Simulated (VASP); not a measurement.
Wanted: the native input for a VASP 6.6.1 run.

```yaml
Task: single point
Functional: LDA
Potentials_or_basis: VASP PAW LDA potentials, release 64 (K_sv, Cl)
Cutoff: 500 eV
k_mesh: 7 × 7 × 7
Occupations: fermi-dirac, width 0.05 eV
Spin: no spin polarisation
Dipole_correction: no
Further_INCAR_settings: ALGO = Normal; EDIFF = 1e-06; NBANDS = 15
```

The structure of KCl lies in POSCAR:

```
KCl
1.0
    0.0000000000      3.1878756693      3.1878756693
    3.1878756693      0.0000000000      3.1878756693
    3.1878756693      3.1878756693      0.0000000000
K Cl
1 1
Direct
    0.0000000000      0.0000000000      0.0000000000
    0.5000000000      0.5000000000      0.5000000000
```

The input as run:

INCAR

```
SYSTEM = KCl
PREC     = Accurate       ! precision mode
ENCUT    = 500            ! plane-wave cutoff, eV
EDIFF    = 1E-6           ! SCF threshold, eV
ISMEAR   = -1             ! smearing method
SIGMA    = 0.05           ! smearing width, eV
LREAL    = .False.        ! projectors in reciprocal space
LASPH    = .True.         ! aspherical terms in the spheres
NELM     = 120            ! most SCF steps
ALGO     = Normal         ! electronic algorithm
ISIF     = 2              ! what is computed and relaxed
LWAVE    = .False.        ! write WAVECAR
LCHARG   = .False.        ! write CHGCAR
GGA      = CA             ! functional
NBANDS   = 15             ! bands
GGA_COMPAT= .False.
```

KPOINTS

```
regular mesh
0
Gamma
  7 7 7
  0 0 0
```

Potentials or basis: VASP PAW LDA potentials, release 64 (K_sv, Cl).

Run with:

```console
$ cat potpaw_LDA.64/K_sv/POTCAR potpaw_LDA.64/Cl/POTCAR > POTCAR
$ mpirun -np 1 vasp_std > vasp.out
```

Results of the run:

The pressure is -2.4 GPa and the band gap on the k mesh is 4.62 eV.

Caveat: an odd mesh through Γ misses points on the zone boundary, where band edges can lie.

Run time: 14 s on 1 thread of Intel(R) Xeon(R) Platinum 8259CL CPU @ 2.50GHz (Skylake/Cascade Lake) (shared host), peak memory 0.17 GiB.
